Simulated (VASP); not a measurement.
**K: single point with PBEsol**

The system is K.

```xyz
1
Lattice="3.4889 0.0000 0.0000 0.0000 3.4889 0.0000 0.0000 0.0000 3.4889" Properties=species:S:1:pos:R:3 pbc="T T T"
K     0.0000    0.0000    0.0000
```

This isn't the form of K at room conditions, which is bcc.

```json
{
 "Program": "VASP 6.6.1",
 "Task": "single point",
 "Functional": "PBEsol",
 "Potentials or basis": "VASP PAW PBE potentials, release 64 (K_sv)",
 "Cutoff": "520 eV",
 "k mesh": "10 × 10 × 10",
 "Occupations": "methfessel-paxton, width 0.05 eV",
 "Spin": "no spin polarisation",
 "Dipole correction": "no",
 "Further INCAR settings": "ALGO = Normal; EDIFF = 1e-06; NBANDS = 10"
}
```

```
Pressure               : 5.0 GPa
Band gap on the k mesh : zero (an odd number of electrons rules out a gap without spin polarisation)
```

Levels at points of the mesh, in eV from the Fermi level:
| k point | band 2 | band 3 | band 4 | band 5 | band 6 | band 7 |
| --- | --- | --- | --- | --- | --- | --- |
| (0.00, 0.00, 0.00) | -15.54 | -15.54 | -15.54 | -2.99 | 2.64 | 2.64 |
| (0.50, 0.00, 0.00) | -16.11 | -15.49 | -15.49 | 0.12 | 0.36 | 3.49 |
| (0.50, 0.50, 0.00) | -16.02 | -16.02 | -15.44 | 0.25 | 2.87 | 3.70 |
| (0.50, 0.50, 0.50) | -15.93 | -15.93 | -15.93 | 1.88 | 1.88 | 1.88 |

It took 14 s on 1 thread of Intel Xeon 8481C, on a shared host, peak memory 0.16 GiB.

Caveat: the cell stands under pressure; the PAW data sets were made with another functional, which shifts forces and pressure a little.
